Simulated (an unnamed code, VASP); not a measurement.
## Cs2LiScF6 in VASP and in the unnamed code

```
Cs Li Sc F
1.0
     0.00000    4.29640    4.29640
     4.29640    0.00000    4.29640
     4.29640    4.29640    0.00000
Cs Li Sc F
2 1 1 6
Direct
  0.75009 0.74991 0.75009
  0.25009 0.24991 0.25009
  0.51130 0.48870 0.51130
  0.01105 0.98895 0.01105
  0.75096 0.24904 0.22460
  0.22460 0.24904 0.75096
  0.22460 0.77540 0.75096
  0.24548 0.75452 0.24548
  0.77184 0.22816 0.77184
  0.75096 0.77540 0.22460
```

Change from the starting cell: mode 22 (244.7 1/cm) frozen in, largest displacement +0.105 Å.

Alike in both runs: task single point; functional PBEsol; k mesh 6 × 6 × 6; occupations gaussian, width 0.05 eV; no spin polarisation.

|  | VASP | unnamed code |
| --- | --- | --- |
| version | VASP 6.6.1 | unnamed code |
| potentials or method | VASP PAW PBE potentials, release 64 (Cs_sv, Li_sv, Sc_sv, F) | scalar-relativistic, plane waves, PAW |
| plane-wave cutoff (eV) | 520 | 420 |
| valence electrons in the cell | 74 | 74 |

|  | VASP | unnamed code | unnamed code less VASP |
| --- | --- | --- | --- |
| gap on the k mesh at the Fermi level (eV) | 6.54 | 6.57 | +0.031 |
| least direct gap on the mesh (eV) | 6.54 | 6.57 | +0.031 |
| rms of the force components (eV/Å) | 0.256 | 0.259 | +0.0029 |

VASP's potentials were made for PBE, not for PBEsol. Atom by atom the forces differ by 0.034 eV/Å (rms over components). With one functional, cell and mesh, what is left measures potentials, basis and numerics.

Spin-orbit coupling is off throughout. Noted on VASP's run: the cutoff is under 1.25 times that of the potentials, so the pressure is a little rough.

Cost of the runs:

- unnamed code: 10 s of wall time on 2 threads of an Arm Neoverse V1, started by `dft run input.yaml --threads 2 --pin off --max-ram 5120MiB --backend cpu --events-out ev --progress --plain --runs-dir out`.

Each run was timed once on a host shared with other jobs, which can slow it. A run may also have computed things that aren't shown. The unnamed code was a development build. These times show the scale of the cost.
